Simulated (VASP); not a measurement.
# Fe (Im-3m) in VASP: further runs, part 2 of 2

VASP 6.6.1. Earlier steps stand in the parts before.

## Step 5: Single point, r2SCAN

This run uses another cell than the first one, of 10.17 Å³/atom, 1.136 times its volume.

The input, POSCAR:

```
Fe
1.0
   -1.3650158249      1.3650158249      1.3650158249
    1.3650158249     -1.3650158249      1.3650158249
    1.3650158249      1.3650158249     -1.3650158249
Fe
1
Direct
    0.0000000000      0.0000000000      0.0000000000
```

The input, INCAR.step1:

```
PREC = Accurate ; ENCUT = 520
ISMEAR = -1 ; SIGMA = 0.1
LREAL = False ; LASPH = True
NELM = 80 ; NBANDS = 10
GGA = PE ; ALGO = Normal
EDIFF = 1E-4 ; LWAVE = True
LCHARG = False
```

The input, INCAR.step2:

```
PREC = Accurate ; ENCUT = 520
EDIFF = 1E-6 ; ISMEAR = -1
SIGMA = 0.1 ; LREAL = False
LASPH = True ; NELM = 80
ALGO = Normal ; ISIF = 2
LWAVE = False ; LCHARG = False
METAGGA = R2SCAN ; LMIXTAU = True
NBANDS = 10 ; ISTART = 1
```

The input, KPOINTS:

```
regular mesh
0
Gamma
  26 26 26
```

Potentials or basis: VASP PAW PBE potentials, release 64 (Fe).

On the command line:

```
$ cat potpaw_PBE.64/Fe/POTCAR > POTCAR
$ cp INCAR.step1 INCAR
$ mpirun -np 1 vasp_std > vasp.out
$ cp INCAR.step2 INCAR
$ mpirun -np 1 vasp_std > vasp.out
```

OUTCAR:

```text
PREC = Accurate
   ENCUT = 520
   EDIFF = 1E-6
   ISMEAR = -1
   LREAL = False
   LASPH = True
   NELM = 80
   ISIF = 2
   METAGGA = R2SCAN
   ISTART = 1

 ion  position               nearest neighbor table
   1  0.000  0.000  0.000-

  LATTYP: Found a body centered cubic cell.
 ALAT       =     2.7300316498

  Lattice vectors:

 A1 = (  -1.3650158249,   1.3650158249,   1.3650158249)
 A2 = (   1.3650158249,  -1.3650158249,   1.3650158249)
 A3 = (   1.3650158249,   1.3650158249,  -1.3650158249)

Analysis of symmetry for initial positions (statically):
=====================================================================
 Subroutine PRICEL returns:
 Original cell was already a primitive cell.

 Routine SETGRP: Setting up the symmetry group for a
 body centered cubic supercell.

 Subroutine GETGRP returns: Found 48 space group operations
 (whereof 48 operations were pure point group operations)
 out of a pool of 48 trial point group operations.

The static configuration has the point symmetry O_h .

Analysis of symmetry for dynamics (positions and initial velocities):
=====================================================================
 Subroutine PRICEL returns:
 Original cell was already a primitive cell.

 Routine SETGRP: Setting up the symmetry group for a
 body centered cubic supercell.

 Subroutine GETGRP returns: Found 48 space group operations
 (whereof 48 operations were pure point group operations)
 out of a pool of 48 trial point group operations.

The dynamic configuration has the point symmetry O_h .

 Subroutine INISYM returns: Found 48 space group operations
 (whereof 48 operations are pure point group operations),
 and found     1 'primitive' translations

----------------------------------------------------------------------------------------

                                     Primitive cell

  volume of cell :      10.1736

  direct lattice vectors                    reciprocal lattice vectors
    -1.365015825  1.365015825  1.365015825     0.000000000  0.366296120  0.366296120
     1.365015825 -1.365015825  1.365015825     0.366296120  0.000000000  0.366296120
     1.365015825  1.365015825 -1.365015825     0.366296120  0.366296120  0.000000000

  length of vectors
     2.364276762  2.364276762  2.364276762     0.518020940  0.518020940  0.518020940

  position of ions in fractional coordinates (direct lattice)
     0.000000000  0.000000000  0.000000000

  ion indices of the primitive-cell ions
   primitive index   ion index
                 1           1

----------------------------------------------------------------------------------------

 KPOINTS: regular mesh

Automatic generation of k-mesh.
 Grid dimensions read from file:
 generate k-points for:   26   26   26

 Generating k-lattice:

  Cartesian coordinates                     Fractional coordinates (reciprocal lattice)
     0.000000000  0.014088312  0.014088312     0.038461538  0.000000000  0.000000000
     0.014088312  0.000000000  0.014088312     0.000000000  0.038461538  0.000000000
     0.014088312  0.014088312  0.000000000     0.000000000  0.000000000  0.038461538

  Length of vectors
     0.019923882  0.019923882  0.019923882

  Shift w.r.t. Gamma in fractional coordinates (k-lattice)
     0.000000000  0.000000000  0.000000000

 Subroutine IBZKPT returns following result:
 ===========================================

 Found    511 irreducible k-points:

 Following reciprocal coordinates:
            Coordinates               Weight
  0.000000  0.000000  0.000000      1.000000
  0.038462  0.000000  0.000000     12.000000
  0.076923  0.000000  0.000000     12.000000
  0.115385  0.000000  0.000000     12.000000
  0.153846  0.000000  0.000000     12.000000
  0.192308  0.000000  0.000000     12.000000
[... 16 lines left out ...]
  0.346154  0.038462  0.000000     48.000000
  0.384615  0.038462  0.000000     48.000000
 [... further k-points ...]
   k-points           NKPTS =    511   k-points in BZ     NKDIM =    511   number of bands    NBANDS=     10
   number of dos      NEDOS =    301   number of ions     NIONS =      1
   total plane-waves  NPLWV =   5832
   dimension x,y,z NGX =    18 NGY =   18 NGZ =   18
   dimension x,y,z NGXF=    36 NGYF=   36 NGZF=   36
   ions per type =               1
   NGX,Y,Z   is equivalent  to a cutoff of  12.66, 12.66, 12.66 a.u.
   NGXF,Y,Z  is equivalent  to a cutoff of  25.31, 25.31, 25.31 a.u.
 SYSTEM =  unknown system
   PREC   = accura    normal or accurate (medium, high low for compatibility)
   ISTART =      1    job   : 0-new  1-cont  2-samecut
   ICHARG =      0    charge: 1-file 2-atom 10-const
   ISPIN  =      1    spin polarized calculation?
   LNONCOLLINEAR =      F non collinear calculations
   LSORBIT =      F    spin-orbit coupling
   LASPH  =      T    aspherical Exc in radial PAW
   ENCUT  =  520.0 eV  38.22 Ry    6.18 a.u.   4.40  4.40  4.40*2*pi/ulx,y,z
   NELM   =     80;   NELMIN=  2; NELMDL=  0     # of ELM steps
   EDIFF  = 0.1E-05   stopping-criterion for ELM
   LREAL  =      F    real-space projection
   EDIFFG = 0.1E-04   stopping-criterion for IOM
   NSW    =      0    number of steps for IOM
   IBRION =     -1    ionic relax: 0-MD 1-quasi-New 2-CG
   NFREE  =      0    steps in history (QN), initial steepest desc. (CG)
   ISIF   =      2    stress and relaxation
   ISYM   =      2    0-nonsym 1-usesym 2-fastsym
   POTIM  = 0.5000    time-step for ionic-motion
   TEBEG  =    0.0;   TEEND  =   0.0 temperature during run
   PSTRESS=    0.0 pullay stress
   NELECT =       8.0000    total number of electrons
   NUPDOWN=      -1.0000    fix difference up-down
   EMIN   =  10.00;   EMAX   =-10.00  energy-range for DOS
   EFERMI =   0.00;   METHOD = LEGACY
   ISMEAR =    -1;   SIGMA  =   0.10  broadening in eV -4-tet -1-fermi 0-gaus
   EFERMI_NEDOS =   21; number of points for ismear=-14 and -15
   IALGO  =     38    algorithm
   IMIX   =      4    mixing-type and parameters
     AMIX     =   0.40;   BMIX     =  1.00
     AMIX_MAG =   1.60;   BMIX_MAG =  1.00
  volume/ion in A,a.u.               =      10.17        68.65
  Fermi-wavevector in a.u.,A,eV,Ry     =   1.511056  2.855481 31.066038  2.283289
  Thomas-Fermi vector in A             =   2.621164
   LORBIT       =      0    0 simple, 1 ext, 2 COOP (PROOUT), +10 PAW based schemes
   METAGGA = R2SCAN    functional components
   LHFCALC =     F    Hartree Fock is set to
   AEXX    =    0.0000 exact exchange contribution
   IVDW    =     0    specifies the selected vdW correction
   LEPSILON=     F    determine dielectric tensor
   LRPA    =     F    only Hartree local field effects (RPA)
 non-spin polarized calculation
  energy-cutoff  :      520.00
  volume of cell :       10.17
 maximum number of plane-waves:       281
 NGX is ok and might be reduce to    18
   NGX =  9   NGY =  9   NGZ =  9

 number of electron       7.9999991 magnetization

 Free energy of the ion-electron system (eV)
  ---------------------------------------------------
  ext. energy  EPLUGINS =         0.00000000
  ---------------------------------------------------
  free energy    TOTEN  =       -13.34579590 eV

  energy without entropy =      -13.25234292  energy(sigma->0) =      -13.29906941

 E-fermi :   6.9665     XC(G=0): -15.0368

 val. band max:        6.9644254604   @ k =   0.3462   0.1923   0.0385
 cond. band min:       6.9674867950   @ k =   0.0000   0.0000   0.0000
 fundamental gap:      0.0030613346
 Fermi energy:         6.9665497047

 k-point     1 :       0.0000    0.0000    0.0000
  band No.  band energies     occupation
      1      -2.6295      2.00000
      2       4.9562      2.00000
      3       4.9562      2.00000
      4       4.9563      2.00000
      5       6.9675      0.99531
      6       6.9675      0.99531
      7      34.1428      0.00000
      8      34.1428      0.00000
      9      34.1428      0.00000
     10      40.2286      0.00000

 k-point     2 :       0.0385    0.0000    0.0000
  band No.  band energies     occupation
      1      -2.5593      2.00000
      2       4.9339      2.00000
      3       4.9538      2.00000
      4       4.9975      2.00000
      5       6.9431      1.11659
      6       6.9692      0.98660
      7      33.7117      0.00000
      8      34.0609      0.00000
      9      34.1129      0.00000
     10      40.0338      0.00000
[... 274 lines left out ...]
 k-point    24 :       0.3846    0.0385    0.0000
  band No.  band energies     occupation
      1       1.5767      2.00000
      2       3.6629      2.00000
      3       5.9799      1.99990
      4       6.8755      1.42615
      5       7.2765      0.08625
      6       8.1027      0.00002
      7      18.0673      0.00000
      8      27.4054      0.00000
      9      30.6656      0.00000
     10      33.5524      0.00000

 [... further k-points ...]
[... 5 lines left out ...]
  --------------------------------------------------------------------------------------
  -------------------------------------------------------------------------------------
  Total        0.0428155      0.0428155      0.0428155     -0.0000000      0.0000000     -0.0000000
  in kB        6.7427688      6.7427688      6.7427688     -0.0000000      0.0000000     -0.0000000
  external PRESSURE =       6.7427688 kB  Pullay stress =       0.0000000 kB

 VOLUME and BASIS-vectors are now :
 -----------------------------------------------------------------------------
  energy-cutoff  :      520.00
  volume of cell :       10.17
      direct lattice vectors                 reciprocal lattice vectors
    -1.365015825  1.365015825  1.365015825     0.000000000  0.366296120  0.366296120
     1.365015825 -1.365015825  1.365015825     0.366296120  0.000000000  0.366296120
     1.365015825  1.365015825 -1.365015825     0.366296120  0.366296120  0.000000000

 POSITION                                       TOTAL-FORCE (eV/Angst)
 -----------------------------------------------------------------------------------
      0.00000      0.00000      0.00000        -0.000000      0.000000     -0.000000
 -----------------------------------------------------------------------------------
    total drift:                                0.000000     -0.000000      0.000000

  FREE ENERGIE OF THE ION-ELECTRON SYSTEM (eV)
  ---------------------------------------------------
  free  energy   TOTEN  =       -13.3457959017 eV

  energy  without entropy=      -13.2523429197  energy(sigma->0) =      -13.29906941
```

Run time: 1.9 min. Hardware: 1 thread of AMD EPYC 9R45 (Zen 5), shared host; peak memory 0.14 GiB.

Results:

- Free energy: -13.3458 eV
- Pressure: 0.7 GPa
- Band gap on the k mesh: zero (band 4 reaches 7.98 eV, above the bottom of band 5 at 5.81 eV)

Levels at points of the mesh, in eV from the Fermi level:
| k point | band 2 | band 3 | band 4 | band 5 | band 6 | band 7 |
| --- | --- | --- | --- | --- | --- | --- |
| (0.00, 0.00, 0.00) | -2.01 | -2.01 | -2.01 | 0.00 | 0.00 | 27.18 |
| (0.50, 0.00, 0.00) | -3.43 | -0.06 | 0.28 | 0.36 | 1.36 | 9.17 |
| (0.50, 0.50, 0.50) | -5.06 | 1.02 | 1.02 | 1.02 | 11.31 | 11.31 |

Caveat: the PAW data sets were made with another functional, which shifts forces and pressure a little; the run has no spin polarisation. Spin polarisation is off, so any magnetic state and its effect on volume and gap are missing.

## Step 6: Single point, r2SCAN (volume scaled by 1.04)

The input, POSCAR:

```
Fe
1.0
   -1.3829786194      1.3829786194      1.3829786194
    1.3829786194     -1.3829786194      1.3829786194
    1.3829786194      1.3829786194     -1.3829786194
Fe
1
Direct
    0.0000000000      0.0000000000      0.0000000000
```

The input, INCAR.step1:

```
PREC = Accurate
ENCUT = 520
ISMEAR = -1
SIGMA = 0.1
LREAL = F
LASPH = T
NELM = 100
NBANDS = 10
GGA = PE
ALGO = Normal
EDIFF = 1E-4
LWAVE = T
LCHARG = F
```

The input, INCAR.step2:

```
PREC = Accurate
ENCUT = 520
EDIFF = 1E-6
ISMEAR = -1
SIGMA = 0.1
LREAL = F
LASPH = T
NELM = 100
ALGO = Normal
ISIF = 2
LWAVE = F
LCHARG = F
METAGGA = R2SCAN
LMIXTAU = T
NBANDS = 10
ISTART = 1
```

The input, KPOINTS:

```
Automatic mesh
0
Gamma
  26 26 26
```

Potentials or basis: VASP PAW PBE potentials, release 64 (Fe).

On the command line:

```
$ cat potpaw_PBE.64/Fe/POTCAR > POTCAR
$ cp INCAR.step1 INCAR
$ mpirun -np 1 vasp_std > vasp.out
$ cp INCAR.step2 INCAR
$ mpirun -np 1 vasp_std > vasp.out
```

Wall time 1.9 min (1 thread of AMD EPYC 9R45 (Zen 5), shared host); peak memory 0.14 GiB.

The run converged. Its results:

```
Free energy            : -13.3336 eV
Pressure               : -9.9 GPa
Band gap on the k mesh : zero (band 4 reaches 7.48 eV, above the bottom of band 5 at 5.43 eV)
```

Levels at points of the mesh, in eV from the Fermi level:
```csv
k point,band 2,band 3,band 4,band 5,band 6,band 7
"(0.00, 0.00, 0.00)",-1.91,-1.91,-1.91,0.01,0.01,26.77
"(0.50, 0.00, 0.00)",-3.24,-0.05,0.27,0.36,1.27,8.77
"(0.50, 0.50, 0.50)",-4.77,0.95,0.95,0.95,10.99,10.99
```

Caveat: the cell differs from its parent crystal (volume scaled by 1.04); the PAW data sets were made with another functional, which shifts forces and pressure a little; the run has no spin polarisation. Spin polarisation is off, so any magnetic state and its effect on volume and gap are missing.

## Step 7: Summary

| cell | gap on the mesh (eV) | pressure (GPa) |
| --- | --- | --- |
| a = 2.266 Å, angles 109.5°, 1 atom | none | 51.4 |
| a = 2.299 Å, angles 109.5°, 1 atom | none | 30.5 |
| a = 2.332 Å, angles 109.5°, 1 atom | none | 13.9 |
| a = 2.364 Å, angles 109.5°, 1 atom | none | 0.7 |
| a = 2.395 Å, angles 109.5°, 1 atom | none | -9.9 |

Alike in all rows: task single point; level r2SCAN; potentials or basis VASP PAW PBE potentials, release 64 (Fe); no spin polarisation; k mesh 26 × 26 × 26; cutoff (eV) 520; smearing fermi-dirac 0.1 eV.

Caveats: the PAW data sets were made with another functional, which shifts forces and pressure a little; the run has no spin polarisation.

Total energies depend on the potentials used, so only differences within one code and one set of settings carry meaning.
